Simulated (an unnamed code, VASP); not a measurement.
## One calculation of Ti, two programs

Contents of INCAR:

```
SYSTEM = Ti
PREC = Accurate ; ENCUT = 520
EDIFF = 1E-6 ; ISMEAR = 0
SIGMA = 0.15 ; LREAL = .FALSE.
LASPH = .TRUE. ; NELM = 100
ALGO = Fast ; ISIF = 2
LWAVE = .FALSE. ; LCHARG = .FALSE.
NBANDS = 25
```

KPOINTS

```
regular mesh
0
G
  12 12 14
  0 0 0
```

POSCAR

```
Ti
1.0
    4.5253908494      0.0000000000      0.0000000000
   -2.2626954247      3.9191034376      0.0000000000
    0.0000000000      0.0000000000      2.8167056119
Ti
3
Direct
   -0.0255530255     -0.0511060510      0.0000000000
    0.3461098461      0.6922196921      0.5000000000
    0.6794431794      0.3588863588      0.5000000000
```

Input for the unnamed code:

```yaml
crystal:
  lattice:
    - [4.5253908494, 0.0, 0.0]
    - [-2.2626954247, 3.9191034376, 0.0]
    - [0.0, 0.0, 2.8167056119]
  atoms:
    - { symbol: Ti, position: [-0.0255530255, -0.051106051, 0.0] }
    - { symbol: Ti, position: [0.3461098461, 0.6922196921, 0.5] }
    - { symbol: Ti, position: [0.6794431794, 0.3588863588, 0.5] }
basis:
  ecutwfc: 520.0
kpoints:
  mp_grid: { grid: [12, 12, 14] }
hamiltonian:
  xc: lda
  pseudopotentials: { kind: paw, paw: { folder: soft_1 } }
scf:
  occupations: { method: gaussian, width: 0.15 }
output:
  forces: true
  stress: true
  eigenvalues: true
```

Change from the starting cell: mode 6 frozen in at -0.197 Å, equal normal strain along x, y and z +0.0167.

Alike in both runs: task single point; functional LDA; k mesh 12 × 12 × 14; occupations gaussian, width 0.15 eV; no spin polarisation.

|  | VASP | unnamed code |
| --- | --- | --- |
| version | VASP 6.6.1 | unnamed code |
| potentials or method | VASP PAW LDA potentials, release 64 (Ti_sv) | scalar-relativistic, plane waves, PAW |
| plane-wave cutoff (eV) | 520 | 520 |
| valence electrons in the cell | 36 | 36 |

```csv
,VASP,unnamed code,unnamed code less VASP
gap on the k mesh at the Fermi level (eV),none,none,-
pressure (GPa),-3.8,-3.4,+0.33
"traceless stress, the component that is largest in VASP (GPa)",2.03,2.04,+0.010
rms of the force components (eV/Å),0.554,0.556,+0.0025
```

The unnamed code warns that its potentials were made for another functional, while VASP's fit it. LDA's correlation is that of Perdew and Zunger in VASP and of Perdew and Wang (1992) in the unnamed code. Atom by atom the forces differ by 0.003 eV/Å (rms over components). A gap of «none» marks a metal or a gap that the smearing closes.

Run times:

- unnamed code: 48 s of wall time on 2 threads of an Arm Neoverse N1, started by `dft run input.yaml --threads 2 --pin off --max-ram 4096MiB --backend cpu --events-out ev --progress --plain --runs-dir out`.

Each time is that of a single run on a shared host, so it is rough. A run may also have computed things that aren't shown. The unnamed code was a development build.
